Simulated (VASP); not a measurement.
Runs of VASP 6.6.1 on Hf2N. The structure is that of space group P4_2/mnm (No. 136), or close to it. The cells are those of the table. 

| cell | gap on the mesh (eV) | pressure (GPa) | largest force (eV/Å) |
| --- | --- | --- | --- |
| a = 5.150, b = 5.150, c = 3.139 Å, 6 atoms | none | (a) | 0.18 |
| a = 5.354, b = 5.354, c = 3.535 Å, 6 atoms | none | -19.1 | 0.19 |
| a = 5.648, b = 5.648, c = 3.177 Å, 6 atoms | none | -18.2 | 0.50 |
| a = 5.365, b = 5.365, c = 3.018 Å, 6 atoms | none | 9.7 | 0.09 |

Alike in all rows: task single point; level PBEsol; potentials or basis VASP PAW PBE potentials, release 64 (Hf_pv, N); no spin polarisation; k mesh 8 × 8 × 14; cutoff (eV) 520; smearing gaussian 0.15 eV.

Question: Estimate the missing entries.

Answer: (a) 19.6.

Caveats: the PAW data sets were made with another functional, which shifts forces and pressure a little; spin-orbit coupling is left out, which moves the levels of the heavy elements; the cell stands under pressure (at least some runs); the stress differs along the axes, from -31 to -13 GPa (at least some runs); the stress differs along the axes, from -24 to -6 GPa (at least some runs); the stress differs along the axes, from 0 to 29 GPa (at least some runs).

A k mesh can miss the band edges, and the runs leave out spin-orbit coupling on Hf.

A gap of «none» marks levels without a gap at the run's occupations.

Time and hardware: 4 timed runs behind this (PBEsol single point; inputs of 6 atoms) took 1.9 to 3.3 min of wall time each, on one MPI rank of Intel Xeon 6975P-C (Granite Rapids). Launch command: `mpirun -np 1 vasp_std > vasp.out`. The hosts were shared with other jobs, which can slow a run.
